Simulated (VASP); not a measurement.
## CrSiS: single point with PBE

CrSiS:

```
Cr Si S
1.0
     4.09830    0.00000    0.00000
    -2.04915    3.54923    0.00000
     0.00000    0.00000    3.06317
Cr Si S
1 1 1
Direct
  0.00000 0.00000 0.00000
  0.33333 0.66667 0.00000
  0.66667 0.33333 0.50000
```

The cell was generated, and may not be a known phase.

```yaml
Program: VASP 6.6.1
Task: single point
Functional: PBE
Potentials_or_basis: VASP PAW PBE potentials, release 64 (Cr_pv, Si, S)
Cutoff: 500 eV
k_mesh: 5 × 5 × 4
Occupations: gaussian, width 0.15 eV
Spin: collinear spin, ferromagnetic start
Starting_moments: "[3.0, 0.0, 0.0] μB"
```

| Item | Value |
| --- | --- |
| Pressure | 0.0 GPa |
| Net moment | 1.69 μB per cell |
| Site moments | Cr +1.78; Si -0.09; S -0.04 μB |
| Valence electrons inside the program's atomic spheres | Cr 10.79; Si 1.64; S 3.55 |

Stress tensor (GPa, compression positive):
```
 0.04  0.00  0.00
 0.00  0.04  0.00
 0.00  0.00 -0.13
```

Levels at points of the mesh, in eV from the Fermi level:
Spin up:
```tsv
k point	band 10	band 11	band 12	band 13	band 14	band 15
(0.00, 0.00, 0.00)	-1.12	-1.12	-0.42	-0.42	2.27	2.27
(0.00, 0.00, 0.50)	-1.35	-1.14	-0.90	-0.90	0.99	4.23
```
Spin down:
```tsv
k point	band 8	band 9	band 10	band 11	band 12	band 13
(0.00, 0.00, 0.00)	-1.47	-0.84	-0.81	-0.81	1.51	1.51
(0.00, 0.00, 0.50)	-1.87	-1.87	-1.43	-1.17	0.28	0.28
```

It took 18 s on 1 thread of Intel(R) Xeon(R) Processor (Emerald Rapids) (shared host), peak memory 0.18 GiB.

Caveat: the k points lie up to 0.51 Å⁻¹ apart; a cell with one magnetic atom can't hold antiferromagnetic order, which such compounds often take. With open d or f shells a metallic result of PBE can be an artefact of self-interaction; +U or a hybrid may open a gap.
